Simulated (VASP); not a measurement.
# Tl2S3 (P4/mmm) in VASP: single point with PBE

Aim: the single point of Tl2S3 with PBE.

Everything below comes from runs of VASP 6.6.1. Logs are shortened: lines on timing, memory, paths and dates and some standing lists are left out, and cuts for length are marked.

### Step 1. The cell of the first run

Symmetry: P4/mmm, No. 123, tetragonal system. Conventional cell: a = 4.851 Å, b = 4.851 Å, c = 7.107 Å, α = 90.00°, β = 90.00°, γ = 90.00°. Within 3.5 Å of Tl (site symmetry mmm) lie 4 S at 2.66 Å and 4 Tl at 3.43 Å. S (site symmetry 4/mmm) has 12 S at 4.22 to 4.85 Å and 8 Tl at 4.30 Å within 5.5 Å. Within 2.9 Å of S (site symmetry 4mm) lie 1 S at 2.20 Å and 4 Tl at 2.66 Å.

The cell was generated, and may not be a known phase.

### Step 2. Single point, PBE

INCAR reads:

```
PREC = Accurate
ENCUT = 520
EDIFF = 1E-7
ISMEAR = 0
SIGMA = 0.1
LREAL = F
LASPH = T
NELM = 60
ALGO = Normal
ISIF = 2
LWAVE = F
LCHARG = F
GGA = PE
NBANDS = 30
```

KPOINTS reads:

```
regular mesh
0
Gamma
  4 4 4
```

POSCAR reads:

```
Tl2S3
1.0
    4.8510517100      0.0000000000      0.0000000000
    0.0000000000      4.8510517100      0.0000000000
    0.0000000000      0.0000000000      7.1067956400
Tl S
2 3
Direct
    0.0000000000      0.5000000000      0.0000000000
    0.5000000000      0.0000000000      0.0000000000
    0.0000000000      0.0000000000      0.5000000000
    0.5000000000      0.5000000000      0.1548066100
    0.5000000000      0.5000000000      0.8451933900
```

Potentials or basis: VASP PAW PBE potentials, release 64 (Tl_d, S).

Run with:

```sh
> cat potpaw_PBE.64/Tl_d/POTCAR potpaw_PBE.64/S/POTCAR > POTCAR
> mpirun -np 1 vasp_std > vasp.out
```

OUTCAR:

```text
PREC = Accurate
   ENCUT = 520
   EDIFF = 1E-7
   ISMEAR = 0
   LREAL = F
   LASPH = T
   NELM = 60
   ISIF = 2
   GGA = PE

 ion  position               nearest neighbor table
   1  0.000  0.500  0.000-   4 2.66   5 2.66   4 2.66   5 2.66   2 3.43   2 3.43   2 3.43   2 3.43

   2  0.500  0.000  0.000-   4 2.66   5 2.66   4 2.66   5 2.66   1 3.43   1 3.43   1 3.43   1 3.43

   3  0.000  0.000  0.500-
   4  0.500  0.500  0.155-   5 2.20   2 2.66   1 2.66   2 2.66   1 2.66
   5  0.500  0.500  0.845-   4 2.20   2 2.66   1 2.66   2 2.66   1 2.66

  LATTYP: Found a simple tetragonal cell.
 ALAT       =     4.8510517100
 C/A-ratio  =     1.4650010070

  Lattice vectors:

 A1 = (   4.8510517100,   0.0000000000,   0.0000000000)
 A2 = (   0.0000000000,   4.8510517100,   0.0000000000)
 A3 = (   0.0000000000,   0.0000000000,   7.1067956400)

Analysis of symmetry for initial positions (statically):
=====================================================================
 Subroutine PRICEL returns:
 Original cell was already a primitive cell.

 Routine SETGRP: Setting up the symmetry group for a
 simple tetragonal supercell.

 Subroutine GETGRP returns: Found 16 space group operations
 (whereof 16 operations were pure point group operations)
 out of a pool of 16 trial point group operations.

The static configuration has the point symmetry D_4h.

Analysis of symmetry for dynamics (positions and initial velocities):
=====================================================================
 Subroutine PRICEL returns:
 Original cell was already a primitive cell.

 Routine SETGRP: Setting up the symmetry group for a
 simple tetragonal supercell.

 Subroutine GETGRP returns: Found 16 space group operations
 (whereof 16 operations were pure point group operations)
 out of a pool of 16 trial point group operations.

The dynamic configuration has the point symmetry D_4h.

 Subroutine INISYM returns: Found 16 space group operations
 (whereof 16 operations are pure point group operations),
 and found     1 'primitive' translations

----------------------------------------------------------------------------------------

                                     Primitive cell

  volume of cell :     167.2421

  direct lattice vectors                    reciprocal lattice vectors
     4.851051710  0.000000000  0.000000000     0.206140866  0.000000000  0.000000000
     0.000000000  4.851051710  0.000000000     0.000000000  0.206140866  0.000000000
     0.000000000  0.000000000  7.106795640     0.000000000  0.000000000  0.140710392

  length of vectors
     4.851051710  4.851051710  7.106795640     0.206140866  0.206140866  0.140710392

  position of ions in fractional coordinates (direct lattice)
     0.000000000  0.500000000  0.000000000
     0.500000000  0.000000000  0.000000000
     0.000000000  0.000000000  0.500000000
     0.500000000  0.500000000  0.154806610
     0.500000000  0.500000000  0.845193390

  ion indices of the primitive-cell ions
   primitive index   ion index
                 1           1
                 2           2
                 3           3
                 4           4
                 5           5

----------------------------------------------------------------------------------------

 KPOINTS: regular mesh

Automatic generation of k-mesh.
 Grid dimensions read from file:
 generate k-points for:    4    4    4

 Generating k-lattice:

  Cartesian coordinates                     Fractional coordinates (reciprocal lattice)
     0.051535216  0.000000000  0.000000000     0.250000000  0.000000000  0.000000000
     0.000000000  0.051535216  0.000000000     0.000000000  0.250000000  0.000000000
     0.000000000  0.000000000  0.035177598     0.000000000  0.000000000  0.250000000

  Length of vectors
     0.051535216  0.051535216  0.035177598

  Shift w.r.t. Gamma in fractional coordinates (k-lattice)
     0.000000000  0.000000000  0.000000000

 Subroutine IBZKPT returns following result:
 ===========================================

 Found     18 irreducible k-points:

 Following reciprocal coordinates:
            Coordinates               Weight
  0.000000  0.000000  0.000000      1.000000
  0.250000  0.000000  0.000000      4.000000
  0.500000  0.000000  0.000000      2.000000
  0.250000  0.250000  0.000000      4.000000
  0.500000  0.250000  0.000000      4.000000
  0.500000  0.500000  0.000000      1.000000
[... 10 lines left out ...]
  0.500000  0.250000  0.500000      4.000000
  0.500000  0.500000  0.500000      1.000000
   k-points           NKPTS =     18   k-points in BZ     NKDIM =     18   number of bands    NBANDS=     30
   number of dos      NEDOS =    301   number of ions     NIONS =      5
   total plane-waves  NPLWV =  69984
   dimension x,y,z NGX =    36 NGY =   36 NGZ =   54
   dimension x,y,z NGXF=    72 NGYF=   72 NGZF=  108
   ions per type =               2   3
   NGX,Y,Z   is equivalent  to a cutoff of  12.34, 12.34, 12.63 a.u.
   NGXF,Y,Z  is equivalent  to a cutoff of  24.67, 24.67, 25.26 a.u.
 SYSTEM =  unknown system
   PREC   = accura    normal or accurate (medium, high low for compatibility)
   ISTART =      0    job   : 0-new  1-cont  2-samecut
   ICHARG =      2    charge: 1-file 2-atom 10-const
   ISPIN  =      1    spin polarized calculation?
   LNONCOLLINEAR =      F non collinear calculations
   LSORBIT =      F    spin-orbit coupling
   LASPH  =      T    aspherical Exc in radial PAW
   ENCUT  =  520.0 eV  38.22 Ry    6.18 a.u.   9.02  9.02 13.21*2*pi/ulx,y,z
   NELM   =     60;   NELMIN=  2; NELMDL= -5     # of ELM steps
   EDIFF  = 0.1E-06   stopping-criterion for ELM
   LREAL  =      F    real-space projection
   EDIFFG = 0.1E-05   stopping-criterion for IOM
   NSW    =      0    number of steps for IOM
   IBRION =     -1    ionic relax: 0-MD 1-quasi-New 2-CG
   NFREE  =      0    steps in history (QN), initial steepest desc. (CG)
   ISIF   =      2    stress and relaxation
   ISYM   =      2    0-nonsym 1-usesym 2-fastsym
   POTIM  = 0.5000    time-step for ionic-motion
   TEBEG  =    0.0;   TEEND  =   0.0 temperature during run
   PSTRESS=    0.0 pullay stress
   NELECT =      44.0000    total number of electrons
   NUPDOWN=      -1.0000    fix difference up-down
   EMIN   =  10.00;   EMAX   =-10.00  energy-range for DOS
   EFERMI =   0.00;   METHOD = LEGACY
   ISMEAR =     0;   SIGMA  =   0.10  broadening in eV -4-tet -1-fermi 0-gaus
   EFERMI_NEDOS =   21; number of points for ismear=-14 and -15
   IALGO  =     38    algorithm
   IMIX   =      4    mixing-type and parameters
     AMIX     =   0.40;   BMIX     =  1.00
     AMIX_MAG =   1.60;   BMIX_MAG =  1.00
  volume/ion in A,a.u.               =      33.45       225.72
  Fermi-wavevector in a.u.,A,eV,Ry     =   1.049004  1.982330 14.971981  1.100410
  Thomas-Fermi vector in A             =   2.183949
   LORBIT       =      0    0 simple, 1 ext, 2 COOP (PROOUT), +10 PAW based schemes
   GGA     = PE    functional components
   LHFCALC =     F    Hartree Fock is set to
   AEXX    =    0.0000 exact exchange contribution
   IVDW    =     0    specifies the selected vdW correction
   LEPSILON=     F    determine dielectric tensor
   LRPA    =     F    only Hartree local field effects (RPA)
 non-spin polarized calculation
 Gauss-broadening in eV      SIGMA  =   0.10
  energy-cutoff  :      520.00
  volume of cell :      167.24
 maximum number of plane-waves:      4568
   NGX = 19   NGY = 19   NGZ = 27

 number of electron      44.0000003 magnetization

 Free energy of the ion-electron system (eV)
  ---------------------------------------------------
  ext. energy  EPLUGINS =         0.00000000
  ---------------------------------------------------
  free energy    TOTEN  =       -12.56058740 eV

  energy without entropy =      -12.52226365  energy(sigma->0) =      -12.54142553

 E-fermi :   1.7644     XC(G=0):  -7.9084

 val. band max:        1.7534306772   @ k =   0.2500   0.2500   0.5000
 cond. band min:       1.7944777455   @ k =   0.0000   0.0000   0.0000
 fundamental gap:      0.0410470683
 Fermi energy:         1.7643919107

 k-point     1 :       0.0000    0.0000    0.0000
  band No.  band energies     occupation
      1     -14.2821      2.00000
      2      -9.7050      2.00000
      3      -9.6736      2.00000
      4      -9.4113      2.00000
      5      -9.4113      2.00000
      6      -9.3671      2.00000
[... 22 lines left out ...]
     29       7.6615      0.00000
     30       9.0220      0.00000

 k-point     2 :       0.2500    0.0000    0.0000
  band No.  band energies     occupation
      1     -14.1101      2.00000
      2     -10.2245      2.00000
      3      -9.6114      2.00000
      4      -9.3864      2.00000
      5      -9.3655      2.00000
      6      -9.2887      2.00000
[... 22 lines left out ...]
     29       7.4863      0.00000
     30       8.7362      0.00000

 k-point     3 :       0.5000    0.0000    0.0000
  band No.  band energies     occupation
      1     -13.9129      2.00000
      2     -10.4695      2.00000
      3      -9.6458      2.00000
      4      -9.3794      2.00000
      5      -9.3565      2.00000
      6      -9.3201      2.00000
[... 22 lines left out ...]
     29       7.6874      0.00000
     30       7.9689      0.00000

 k-point     4 :       0.2500    0.2500    0.0000
  band No.  band energies     occupation
      1     -13.9276      2.00000
      2     -10.5048      2.00000
      3      -9.6062      2.00000
      4      -9.4687      2.00000
      5      -9.2653      2.00000
      6      -9.2548      2.00000
[... 22 lines left out ...]
     29       7.6787      0.00000
     30       8.7894      0.00000

 k-point     5 :       0.5000    0.2500    0.0000
  band No.  band energies     occupation
      1     -13.7156      2.00000
      2     -10.6948      2.00000
      3      -9.7509      2.00000
      4      -9.5425      2.00000
      5      -9.3654      2.00000
      6      -9.2361      2.00000
[... 22 lines left out ...]
     29       8.2192      0.00000
     30       8.2572      0.00000
[... 328 lines left out ...]
     29       7.1405      0.00000
     30       8.9995      0.00000

 k-point    16 :       0.2500    0.2500    0.5000
  band No.  band energies     occupation
      1     -13.9259      2.00000
      2     -10.5115      2.00000
      3      -9.6061      2.00000
      4      -9.4687      2.00000
      5      -9.2652      2.00000
      6      -9.2549      2.00000
[... 22 lines left out ...]
     29       8.3388      0.00000
     30       8.5427      0.00000

 k-point    17 :       0.5000    0.2500    0.5000
  band No.  band energies     occupation
      1     -13.7139      2.00000
      2     -10.7000      2.00000
      3      -9.7508      2.00000
      4      -9.5423      2.00000
      5      -9.3653      2.00000
      6      -9.2360      2.00000
[... 22 lines left out ...]
     29       8.2206      0.00000
     30       8.2667      0.00000

 k-point    18 :       0.5000    0.5000    0.5000
  band No.  band energies     occupation
      1     -13.4796      2.00000
      2     -10.8655      2.00000
      3      -9.8432      2.00000
      4      -9.8432      2.00000
      5      -9.3702      2.00000
      6      -9.3702      2.00000
[... 22 lines left out ...]
     29       8.3062      0.00000
     30       8.3062      0.00000

------------------------ aborting loop because EDIFF is reached ----------------------------------------

  FORCE on cell =-STRESS in cart. coord.  units (eV):
  Direction    XX          YY          ZZ          XY          YZ          ZX
  --------------------------------------------------------------------------------------
  -------------------------------------------------------------------------------------
  Total       10.6271034     10.6271034     -1.9015254      0.0000000     -0.0000000      0.0000000
  in kB      101.8075192    101.8075192    -18.2165902      0.0000000     -0.0000000      0.0000000
  external PRESSURE =      61.7994827 kB  Pullay stress =       0.0000000 kB

 VOLUME and BASIS-vectors are now :
 -----------------------------------------------------------------------------
  energy-cutoff  :      520.00
  volume of cell :      167.24
      direct lattice vectors                 reciprocal lattice vectors
     4.851051710  0.000000000  0.000000000     0.206140866  0.000000000  0.000000000
     0.000000000  4.851051710  0.000000000     0.000000000  0.206140866  0.000000000
     0.000000000  0.000000000  7.106795640     0.000000000  0.000000000  0.140710392

 POSITION                                       TOTAL-FORCE (eV/Angst)
 -----------------------------------------------------------------------------------
      0.00000      2.42553      0.00000         0.000000     -0.000000      0.000000
      2.42553      0.00000      0.00000         0.000000     -0.000000      0.000000
      0.00000      0.00000      3.55340         0.000000     -0.000000      0.000000
      2.42553      2.42553      1.10018        -0.000000      0.000000      0.652577
      2.42553      2.42553      6.00662         0.000000      0.000000     -0.652577
 -----------------------------------------------------------------------------------
    total drift:                                0.000000      0.000000     -0.000000

  FREE ENERGIE OF THE ION-ELECTRON SYSTEM (eV)
  ---------------------------------------------------
  free  energy   TOTEN  =       -12.5605874042 eV

  energy  without entropy=      -12.5222636488  energy(sigma->0) =      -12.54142553
```

Wall time 1.9 min (1 thread of AMD EPYC 7R43 (Zen 3), shared host); peak memory 0.24 GiB.

Results:

```
Free energy            : -12.5606 eV
Pressure               : 6.2 GPa
Largest force          : 0.653 eV/Å
Band gap on the k mesh : zero (bands 22 and 23 overlap by 0.58 eV)
```

Forces in eV/Å, atoms in the order of the input:
```
Tl   0.000  0.000  0.000
Tl   0.000  0.000  0.000
S    0.000  0.000  0.000
S    0.000  0.000  0.653
S    0.000  0.000 -0.653
```

Caveat: the stress differs along the axes, from -2 to 10 GPa; spin-orbit coupling is left out, which moves the levels of the heavy elements.

The gap in the log of VASP goes by the Fermi energy; the results here count the filled bands.